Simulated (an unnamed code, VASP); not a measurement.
**AgBr: VASP beside the unnamed code**

Contents of INCAR:

```
SYSTEM = AgBr
PREC = Accurate ; ENCUT = 400
EDIFF = 1E-8 ; ISMEAR = -1
SIGMA = 0.02 ; LREAL = .False.
LASPH = .True. ; NELM = 120
ALGO = Normal ; ISIF = 2
LWAVE = .False. ; LCHARG = .False.
GGA = PS ; LEFG = .True.
NBANDS = 16 ; GGA_COMPAT = .False.
```

KPOINTS

```
Automatic mesh
0
Gamma
  7 7 7
  0 0 0
```

File POSCAR:

```
AgBr
1.0
    0.0000000000      2.9149105000      2.8860500000
    2.9149105000      0.0000000000      2.8860500000
    2.9149105000      2.9149105000      0.0000000000
Ag Br
1 1
Direct
    0.5000000000      0.5000000000      0.5000000000
    0.0000000000      0.0000000000      0.0000000000
```

Input for the unnamed code:

```yaml
crystal:
  lattice:
    - [0.0, 2.9149105, 2.88605]
    - [2.9149105, 0.0, 2.88605]
    - [2.9149105, 2.9149105, 0.0]
  atoms:
    - { symbol: Ag, position: [0.5, 0.5, 0.5] }
    - { symbol: Br, position: [0.0, 0.0, 0.0] }
kpoints:
  mp_grid: { grid: [7, 7, 7] }
scf:
  occupations: { method: fermi_dirac, width: 0.02 }
hamiltonian:
  xc: pbesol
  pseudopotentials: { kind: all_electron, datasets: crystal }
output:
  forces: true
  stress: true
  eigenvalues: true
  efg: { contact_densities: true }
```

Change from the starting cell: equal xx and yy strain of +1 %, crystal datasets.

Alike in both runs: task electric field gradients; functional PBEsol; k mesh 7 × 7 × 7; occupations fermi-dirac, width 0.02 eV; no spin polarisation.

```csv
,VASP,unnamed code
version,VASP 6.6.1,unnamed code
potentials or method,"VASP PAW PBE potentials, release 64 (Ag, Br), cutoff 400 eV","all-electron PAW with datasets made for the crystal, scalar-relativistic"
```

The unnamed code gave:

| Item | Value |
| --- | --- |
| pressure (GPa) | -3.1 |
| traceless stress, the component that is largest in VASP (GPa) | 0.10 |
| size of Vzz on the site where it differs most (V/Å²) | 4.2 |

Problem. Which values does VASP return?

Solution. Pressure (GPa): -3.3; traceless stress, the component that is largest in VASP (GPa): 0.10; size of Vzz on the site where it differs most (V/Å²): 5.3.

VASP's potentials were made for PBE, not for PBEsol. The unnamed code ran all-electron here, and VASP with PAW potentials.

How long it took:

|  | VASP | unnamed code |
| --- | --- | --- |
| wall time | not given | 4.3 s |
| run on | 1 core | 1 thread |
| processor | Intel Xeon 8259CL | Arm Neoverse V2 |
| launch command | `mpirun -np 1 vasp_std > vasp.out` | `dft run input.yaml --threads 1 --pin off --max-ram 3072MiB --backend cpu --events-out ev --progress --plain --runs-dir out` |

Each time is that of a single run on a host shared with other jobs, which can slow it. A time includes anything else that the run computed. The unnamed code was a development build.
